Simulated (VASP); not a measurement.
**CsRh: single point with PBE0**

Crystal: CsRh.

```
Cs Rh
1.0
     0.00000    3.34590    3.34590
     3.34590    0.00000    3.34590
     3.34590    3.34590    0.00000
Cs Rh
1 1
Cartesian
  0.0000 0.0000 0.0000
  3.3459 3.3459 3.3459
```

```
Program             : VASP 6.6.1
Task                : single point
Functional          : PBE0
Potentials or basis : VASP PAW PBE potentials, release 64 (Cs_sv, Rh_pv)
Cutoff              : 400 eV
k mesh              : 3 × 3 × 3
Occupations         : methfessel-paxton, width 0.0212 eV
Spin                : no spin polarisation
```

```
Pressure               : -4.5 GPa
Band gap on the k mesh : zero (bands 12 and 13 overlap by 0.80 eV)
```

Levels at points of the mesh, in eV from the Fermi level:
| k point | band 8 | band 9 | band 10 | band 11 | band 12 | band 13 | band 14 | band 15 | band 16 | band 17 |
| --- | --- | --- | --- | --- | --- | --- | --- | --- | --- | --- |
| (0.00, 0.00, 0.00) | -1.26 | -0.84 | -0.84 | -0.81 | -0.81 | -0.81 | 7.05 | 7.05 | 7.05 | 8.35 |

Wall time 4.6 min on 1 thread of Intel Xeon 8481C, on a shared host, peak memory 0.18 GiB.

Caveat: the k points lie up to 0.54 Å⁻¹ apart, too coarse for converged energies and pressures of a metal; the PAW data sets were made with another functional, which shifts forces and pressure a little; spin-orbit coupling is left out, which moves the levels of the heavy elements.
